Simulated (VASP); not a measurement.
Input of a VASP 6.6.1 run:

File POSCAR:

```
Pt
1.0
   -1.5700424211      1.5700424211      1.5700424211
    1.5700424211     -1.5700424211      1.5700424211
    1.5700424211      1.5700424211     -1.5700424211
Pt
1
Direct
    0.0000000000      0.0000000000      0.0000000000
```

Contents of INCAR.step1:

```
PREC = Accurate
ENCUT = 520
ISMEAR = 0
SIGMA = 0.1
LREAL = F
LASPH = T
NELM = 100
NBANDS = 11
GGA = PE
ALGO = Normal
EDIFF = 1E-4
LWAVE = T
LCHARG = F
```

File INCAR.step2:

```
PREC = Accurate
ENCUT = 520
EDIFF = 1E-7
ISMEAR = 0
SIGMA = 0.1
LREAL = F
LASPH = T
NELM = 100
ALGO = Normal
ISIF = 2
LWAVE = F
LCHARG = F
METAGGA = R2SCAN
LMIXTAU = T
NBANDS = 11
ISTART = 1
```

File KPOINTS:

```
regular mesh
0
Gamma
  24 24 24
```

Potentials or basis: VASP PAW PBE potentials, release 64 (Pt).

Command:

```bash
$ cat potpaw_PBE.64/Pt/POTCAR > POTCAR
$ cp INCAR.step1 INCAR
$ mpirun -np 1 vasp_std > vasp.out
$ cp INCAR.step2 INCAR
$ mpirun -np 1 vasp_std > vasp.out
```

Problem. Estimate the band gap on the k mesh.

Solution. Zero (bands 5 and 6 overlap by 2.41 eV).

Problem. Predict the pressure.

Solution. 0.6 GPa.

Caveat: the PAW data sets were made with another functional, which shifts forces and pressure a little; spin-orbit coupling is left out, which moves the levels of the heavy elements.

Timing: the r2SCAN single point behind this took 80 s (wall time) on one MPI rank of Intel Xeon 6975P-C (Granite Rapids). The host was shared with other jobs, which can slow a run.
